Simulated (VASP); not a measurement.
# GaSb3 (I4/mmm) in VASP: further runs

Runs on GaSb3. Level: PBE+D3(BJ). Tasks: single point.

Everything below comes from runs of VASP 6.6.1. Logs are shortened: lines on timing, memory, paths and dates and some standing lists are left out, and cuts for length are marked.

**1. The cell of the first run**

The structure is tetragonal, space group I4/mmm (No. 139). The conventional cell has a = 4.727 Å, b = 4.727 Å, c = 8.690 Å, α = 90.00°, β = 90.00°, γ = 90.00°. Within 4.4 Å of Ga (site symmetry 4/mmm) lie 14 Sb at 3.21 to 4.35 Å. Within 4.4 Å of Sb (site symmetry -4m2) lie 4 Ga at 3.21 Å and 10 Sb at 3.21 to 4.35 Å. Within 4.4 Å of Sb (site symmetry 4/mmm) lie 8 Sb at 3.21 Å and 6 Ga at 3.34 to 4.35 Å.

**2. Single point, PBE+D3(BJ)**

The input, INCAR:

```
ALGO = Normal ; EDIFF = 1E-7
ENCUT = 520 ; GGA = PE
ISIF = 2 ; ISMEAR = 0
IVDW = 12 ; LASPH = True
LCHARG = False ; LREAL = False
LWAVE = False ; NBANDS = 22
NELM = 100 ; PREC = Accurate
SIGMA = 0.15
```

The input, KPOINTS:

```
k-points
0
Gamma
  12 12 12
```

The input, POSCAR:

```
GaSb3
1.0
    0.0000000000      3.3424169766      4.3451420696
    3.3424169766      0.0000000000      4.3451420696
    3.3424169766      3.3424169766      0.0000000000
Ga Sb
1 3
Direct
    0.0000000000      0.0000000000      0.0000000000
    0.2500000000      0.2500000000      0.2500000000
    0.7500000000      0.7500000000      0.7500000000
    0.5000000000      0.5000000000      0.5000000000
```

Potentials or basis: VASP PAW PBE potentials, release 64 (Ga_d, Sb).

The run is started by

```
$ cat potpaw_PBE.64/Ga_d/POTCAR potpaw_PBE.64/Sb/POTCAR > POTCAR
$ mpirun -np 1 vasp_std > vasp.out
```

OUTCAR:

```text
EDIFF = 1E-7
   ENCUT = 520
   GGA = PE
   ISIF = 2
   ISMEAR = 0
   IVDW = 12
   LASPH = True
   LREAL = False
   NELM = 100
   PREC = Accurate
 IVDW          = 12

 ion  position               nearest neighbor table
   1  0.000  0.000  0.000-   3 3.21   3 3.21   3 3.21   2 3.21   3 3.21   2 3.21   2 3.21   2 3.21
                             4 3.34   4 3.34   4 3.34   4 3.34
   2  0.250  0.250  0.250-   1 3.21   1 3.21   1 3.21   1 3.21   4 3.21   4 3.21   4 3.21   4 3.21
                             3 3.34   3 3.34   3 3.34   3 3.34
   3  0.750  0.750  0.750-   4 3.21   4 3.21   4 3.21   1 3.21   4 3.21   1 3.21   1 3.21   1 3.21
                             2 3.34   2 3.34   2 3.34   2 3.34
   4  0.500  0.500  0.500-   2 3.21   2 3.21   2 3.21   2 3.21   3 3.21   3 3.21   3 3.21   3 3.21
                             1 3.34   1 3.34   1 3.34   1 3.34

  LATTYP: Found a body centered tetragonal cell.
 ALAT       =     4.7268914194
 C/A-ratio  =     1.8384776311

  Lattice vectors:

 A1 = (  -3.3424169766,   0.0000000000,   4.3451420696)
 A2 = (   3.3424169766,   0.0000000000,   4.3451420696)
 A3 = (   0.0000000000,   3.3424169766,  -4.3451420696)

Analysis of symmetry for initial positions (statically):
=====================================================================
 Subroutine PRICEL returns:
 Original cell was already a primitive cell.

 Routine SETGRP: Setting up the symmetry group for a
 body centered tetragonal supercell.

 Subroutine GETGRP returns: Found 16 space group operations
 (whereof 16 operations were pure point group operations)
 out of a pool of 16 trial point group operations.

The static configuration has the point symmetry D_4h.

Analysis of symmetry for dynamics (positions and initial velocities):
=====================================================================
 Subroutine PRICEL returns:
 Original cell was already a primitive cell.

 Routine SETGRP: Setting up the symmetry group for a
 body centered tetragonal supercell.

 Subroutine GETGRP returns: Found 16 space group operations
 (whereof 16 operations were pure point group operations)
 out of a pool of 16 trial point group operations.

The dynamic configuration has the point symmetry D_4h.

 Subroutine INISYM returns: Found 16 space group operations
 (whereof 16 operations are pure point group operations),
 and found     1 'primitive' translations

----------------------------------------------------------------------------------------

                                     Primitive cell

  volume of cell :      97.0857

  direct lattice vectors                    reciprocal lattice vectors
     0.000000000  3.342416977  4.345142070    -0.149592347  0.149592347  0.115071036
     3.342416977  0.000000000  4.345142070     0.149592347 -0.149592347  0.115071036
     3.342416977  3.342416977  0.000000000     0.149592347  0.149592347 -0.115071036

  length of vectors
     5.481971438  5.481971438  4.726891419     0.240825837  0.240825837  0.240825837

  position of ions in fractional coordinates (direct lattice)
     0.000000000  0.000000000  0.000000000
     0.250000000  0.250000000  0.250000000
     0.750000000  0.750000000  0.750000000
     0.500000000  0.500000000  0.500000000

  ion indices of the primitive-cell ions
   primitive index   ion index
                 1           1
                 2           2
                 3           3
                 4           4

----------------------------------------------------------------------------------------

 KPOINTS: k-points

Automatic generation of k-mesh.
 Grid dimensions read from file:
 generate k-points for:   12   12   12

 Generating k-lattice:

  Cartesian coordinates                     Fractional coordinates (reciprocal lattice)
    -0.012466029  0.012466029  0.009589253     0.083333333  0.000000000  0.000000000
     0.012466029 -0.012466029  0.009589253     0.000000000  0.083333333  0.000000000
     0.012466029  0.012466029 -0.009589253     0.000000000  0.000000000  0.083333333

  Length of vectors
     0.020068820  0.020068820  0.020068820

  Shift w.r.t. Gamma in fractional coordinates (k-lattice)
     0.000000000  0.000000000  0.000000000

 Subroutine IBZKPT returns following result:
 ===========================================

 Found    163 irreducible k-points:

 Following reciprocal coordinates:
            Coordinates               Weight
  0.000000  0.000000  0.000000      1.000000
  0.083333  0.000000  0.000000      8.000000
  0.166667  0.000000  0.000000      8.000000
  0.250000  0.000000  0.000000      8.000000
  0.333333  0.000000  0.000000      8.000000
  0.416667 -0.000000  0.000000      8.000000
[... 16 lines left out ...]
  0.500000  0.166667  0.000000      8.000000
 -0.416667  0.166667  0.000000      8.000000
 [... further k-points ...]
   k-points           NKPTS =    163   k-points in BZ     NKDIM =    163   number of bands    NBANDS=     22
   number of dos      NEDOS =    301   number of ions     NIONS =      4
   total plane-waves  NPLWV =  63504
   dimension x,y,z NGX =    42 NGY =   42 NGZ =   36
   dimension x,y,z NGXF=    84 NGYF=   84 NGZF=   72
   ions per type =               1   3
   NGX,Y,Z   is equivalent  to a cutoff of  12.74, 12.74, 12.66 a.u.
   NGXF,Y,Z  is equivalent  to a cutoff of  25.47, 25.47, 25.32 a.u.
 SYSTEM =  unknown system
   PREC   = accura    normal or accurate (medium, high low for compatibility)
   ISTART =      0    job   : 0-new  1-cont  2-samecut
   ICHARG =      2    charge: 1-file 2-atom 10-const
   ISPIN  =      1    spin polarized calculation?
   LNONCOLLINEAR =      F non collinear calculations
   LSORBIT =      F    spin-orbit coupling
   LASPH  =      T    aspherical Exc in radial PAW
   ENCUT  =  520.0 eV  38.22 Ry    6.18 a.u.  10.19 10.19  8.79*2*pi/ulx,y,z
   NELM   =    100;   NELMIN=  2; NELMDL= -5     # of ELM steps
   EDIFF  = 0.1E-06   stopping-criterion for ELM
   LREAL  =      F    real-space projection
   EDIFFG = 0.1E-05   stopping-criterion for IOM
   NSW    =      0    number of steps for IOM
   IBRION =     -1    ionic relax: 0-MD 1-quasi-New 2-CG
   NFREE  =      0    steps in history (QN), initial steepest desc. (CG)
   ISIF   =      2    stress and relaxation
   ISYM   =      2    0-nonsym 1-usesym 2-fastsym
   POTIM  = 0.5000    time-step for ionic-motion
   TEBEG  =    0.0;   TEEND  =   0.0 temperature during run
   PSTRESS=    0.0 pullay stress
   NELECT =      28.0000    total number of electrons
   NUPDOWN=      -1.0000    fix difference up-down
   EMIN   =  10.00;   EMAX   =-10.00  energy-range for DOS
   EFERMI =   0.00;   METHOD = LEGACY
   ISMEAR =     0;   SIGMA  =   0.15  broadening in eV -4-tet -1-fermi 0-gaus
   EFERMI_NEDOS =   21; number of points for ismear=-14 and -15
   IALGO  =     38    algorithm
   IMIX   =      4    mixing-type and parameters
     AMIX     =   0.40;   BMIX     =  1.00
     AMIX_MAG =   1.60;   BMIX_MAG =  1.00
  volume/ion in A,a.u.               =      24.27       163.79
  Fermi-wavevector in a.u.,A,eV,Ry     =   1.081623  2.043970 15.917558  1.169908
  Thomas-Fermi vector in A             =   2.217644
   LORBIT       =      0    0 simple, 1 ext, 2 COOP (PROOUT), +10 PAW based schemes
   GGA     = PE    functional components
   LHFCALC =     F    Hartree Fock is set to
   AEXX    =    0.0000 exact exchange contribution
   IVDW    =    12    specifies the selected vdW correction
   LEPSILON=     F    determine dielectric tensor
   LRPA    =     F    only Hartree local field effects (RPA)
 non-spin polarized calculation
 Gauss-broadening in eV      SIGMA  =   0.15
  energy-cutoff  :      520.00
  volume of cell :       97.09
 maximum number of plane-waves:      2656
 NGX is ok and might be reduce to    42

 number of electron      27.9999998 magnetization

 Free energy of the ion-electron system (eV)
  ---------------------------------------------------
  ext. energy  EPLUGINS =         0.00000000
  ---------------------------------------------------
  free energy    TOTEN  =       -14.36220298 eV

  energy without entropy =      -14.33542257  energy(sigma->0) =      -14.34881278

 E-fermi :   8.3653     XC(G=0): -10.4893

 val. band max:        8.3632508100   @ k =   0.3333   0.2500   0.0000
 cond. band min:       8.3738563533   @ k =   0.3333   0.3333   0.0000
 fundamental gap:      0.0106055433
 Fermi energy:         8.3652688949

 k-point     1 :       0.0000    0.0000    0.0000
  band No.  band energies     occupation
      1      -6.5123      2.00000
      2      -6.5045      2.00000
      3      -6.5045      2.00000
      4      -6.5045      2.00000
      5      -6.4939      2.00000
      6      -4.6649      2.00000
[... 14 lines left out ...]
     21      15.2913      0.00000
     22      15.5078      0.00000

 k-point     2 :       0.0833    0.0000    0.0000
  band No.  band energies     occupation
      1      -6.5121      2.00000
      2      -6.5050      2.00000
      3      -6.5048      2.00000
      4      -6.5043      2.00000
      5      -6.4937      2.00000
      6      -4.6060      2.00000
[... 14 lines left out ...]
     21      14.8401      0.00000
     22      15.2047      0.00000

 k-point     3 :       0.1667    0.0000    0.0000
  band No.  band energies     occupation
      1      -6.5115      2.00000
      2      -6.5063      2.00000
      3      -6.5057      2.00000
      4      -6.5038      2.00000
      5      -6.4932      2.00000
      6      -4.4301      2.00000
[... 14 lines left out ...]
     21      14.1984      0.00000
     22      14.4362      0.00000

 k-point     4 :       0.2500    0.0000    0.0000
  band No.  band energies     occupation
      1      -6.5112      2.00000
      2      -6.5078      2.00000
      3      -6.5068      2.00000
      4      -6.5032      2.00000
      5      -6.4923      2.00000
      6      -4.1393      2.00000
[... 14 lines left out ...]
     21      14.7079      0.00000
     22      15.1159      0.00000

 k-point     5 :       0.3333    0.0000    0.0000
  band No.  band energies     occupation
      1      -6.5124      2.00000
      2      -6.5081      2.00000
      3      -6.5079      2.00000
      4      -6.5025      2.00000
      5      -6.4913      2.00000
      6      -3.7410      2.00000
[... 14 lines left out ...]
     21      14.3469      0.00000
     22      15.3681      0.00000

 k-point     6 :       0.4167   -0.0000    0.0000
  band No.  band energies     occupation
      1      -6.5139      2.00000
      2      -6.5087      2.00000
      3      -6.5078      2.00000
      4      -6.5020      2.00000
      5      -6.4905      2.00000
      6      -3.2629      2.00000
[... 14 lines left out ...]
     21      13.5010      0.00000
     22      15.5790      0.00000

 k-point     7 :       0.5000    0.0000    0.0000
  band No.  band energies     occupation
      1      -6.5145      2.00000
      2      -6.5090      2.00000
      3      -6.5077      2.00000
      4      -6.5018      2.00000
      5      -6.4902      2.00000
      6      -2.9222      2.00000
[... 324 lines left out ...]
      6      -4.2862      2.00000
[... 14 lines left out ...]
     21      13.6156      0.00000
     22      13.7825      0.00000

 k-point    21 :       0.3333    0.1667    0.0000
  band No.  band energies     occupation
      1      -6.5133      2.00000
      2      -6.5056      2.00000
      3      -6.5050      2.00000
      4      -6.5022      2.00000
      5      -6.4935      2.00000
      6      -4.0070      2.00000
[... 14 lines left out ...]
     21      14.2734      0.00000
     22      14.6092      0.00000

 k-point    22 :       0.4167    0.1667    0.0000
  band No.  band energies     occupation
      1      -6.5128      2.00000
      2      -6.5070      2.00000
      3      -6.5068      2.00000
      4      -6.5017      2.00000
      5      -6.4926      2.00000
      6      -3.6199      2.00000
[... 14 lines left out ...]
     21      14.4677      0.00000
     22      15.0736      0.00000

 k-point    23 :       0.5000    0.1667    0.0000
  band No.  band energies     occupation
      1      -6.5127      2.00000
      2      -6.5084      2.00000
      3      -6.5078      2.00000
      4      -6.5015      2.00000
      5      -6.4916      2.00000
      6      -3.1472      2.00000
[... 14 lines left out ...]
     21      14.8052      0.00000
     22      15.3921      0.00000

 k-point    24 :      -0.4167    0.1667    0.0000
  band No.  band energies     occupation
      1      -6.5130      2.00000
      2      -6.5087      2.00000
      3      -6.5086      2.00000
      4      -6.5016      2.00000
      5      -6.4910      2.00000
      6      -2.7564      2.00000
[... 14 lines left out ...]
     21      14.0765      0.00000
     22      15.8881      0.00000

 [... further k-points ...]

------------------------ aborting loop because EDIFF is reached ----------------------------------------

 Edisp (eV)   -1.91803

 E8    (eV) :    -0.8855

  FORCE on cell =-STRESS in cart. coord.  units (eV):
  Direction    XX          YY          ZZ          XY          YZ          ZX
  --------------------------------------------------------------------------------------
  -------------------------------------------------------------------------------------
  Total       0.87900     0.87900     0.51822     0.00000     0.00000    -0.00000
  in kB      14.50581    14.50581     8.55209     0.00000     0.00000    -0.00000
  external pressure =       12.52 kB  Pullay stress =        0.00 kB

 VOLUME and BASIS-vectors are now :
 -----------------------------------------------------------------------------
  energy-cutoff  :      520.00
  volume of cell :       97.09
      direct lattice vectors                 reciprocal lattice vectors
     0.000000000  3.342416977  4.345142070    -0.149592347  0.149592347  0.115071036
     3.342416977  0.000000000  4.345142070     0.149592347 -0.149592347  0.115071036
     3.342416977  3.342416977  0.000000000     0.149592347  0.149592347 -0.115071036

 POSITION                                       TOTAL-FORCE (eV/Angst)
 -----------------------------------------------------------------------------------
      0.00000      0.00000      0.00000        -0.000000      0.000000      0.000000
      1.67121      1.67121      2.17257         0.000000      0.000000      0.000000
      5.01363      5.01363      6.51771        -0.000000     -0.000000     -0.000000
      3.34242      3.34242      4.34514        -0.000000      0.000000     -0.000000
 -----------------------------------------------------------------------------------
    total drift:                               -0.000000      0.000000      0.000000

  FREE ENERGIE OF THE ION-ELECTRON SYSTEM (eV)
  ---------------------------------------------------
  free  energy   TOTEN  =       -16.2802338379 eV

  energy  without entropy=      -16.2534534281  energy(sigma->0) =      -16.26684363
```

Wall time 4.8 min (1 thread of Intel Xeon Platinum 8488C (Sapphire Rapids), shared host); peak memory 0.48 GiB.

Results:

* Free energy: -16.2802 eV
* Pressure: 1.3 GPa
* Band gap on the k mesh: zero (bands 14 and 15 overlap by 4.54 eV)
* Dispersion energy per atom: -0.480 eV

Caveat: spin-orbit coupling is left out, which moves the levels of the heavy elements.

**3. Single point, PBE+D3(BJ)**

The input, INCAR:

```
PREC = Accurate
ENCUT = 520
EDIFF = 1E-7
ISMEAR = 0
SIGMA = 0.15
LREAL = F
LASPH = T
NELM = 100
ALGO = Normal
ISIF = 2
LWAVE = F
LCHARG = T
GGA = PE
IVDW = 12
LELF = T
LVHAR = T
NBANDS = 22
```

The input, KPOINTS:

```
regular mesh
0
Gamma
  12 12 12
```

The input, POSCAR:

```
GaSb3
1.0
    0.0000000000      3.7507012235      3.4506451257
    3.7507012235      0.0000000000      3.4506451257
    3.7507012235      3.7507012235      0.0000000000
Ga Sb
1 3
Direct
    0.0000000000      0.0000000000      0.0000000000
    0.2500000000      0.2500000000      0.2500000000
    0.7500000000      0.7500000000      0.7500000000
    0.5000000000      0.5000000000      0.5000000000
```

Potentials or basis: VASP PAW PBE potentials, release 64 (Ga_d, Sb).

The run is started by

```
$ cat potpaw_PBE.64/Ga_d/POTCAR potpaw_PBE.64/Sb/POTCAR > POTCAR
$ mpirun -np 1 vasp_std > vasp.out
```

Run time: 4.4 min. Hardware: 1 thread of Intel Xeon Platinum 8488C (Sapphire Rapids), shared host; peak memory 0.49 GiB.

Results (log left out):

```
Free energy                : -16.3940 eV
Pressure                   : 0.4 GPa
Band gap on the k mesh     : zero (bands 14 and 15 overlap by 4.42 eV)
Dispersion energy per atom : -0.479 eV
```

Stress tensor (GPa, compression positive):
```
0.27 0.00 0.00
0.00 0.27 0.00
0.00 0.00 0.79
```

Levels at points of the mesh, in eV from the Fermi level:
```
           k point  band 10  band 11  band 12  band 13  band 14  band 15  band 16  band 17  band 18  band 19
(0.00, 0.00, 0.00)    -2.99    -2.72    -2.72    -2.59    -2.57    -2.57    -1.06    -1.06     0.04     2.99
(0.50, 0.00, 0.00)    -3.99    -3.49    -3.00    -2.63    -0.25     0.09     1.80     2.57     2.67     3.42
(0.50, 0.50, 0.00)    -5.71    -5.71     0.41     0.56     0.96     0.96     1.84     1.84     2.98     4.55
(0.50, 0.00, 0.50)    -5.56    -5.41     0.50     0.88     1.32     1.33     1.93     2.06     2.80     3.65
```

Caveat: spin-orbit coupling is left out, which moves the levels of the heavy elements.
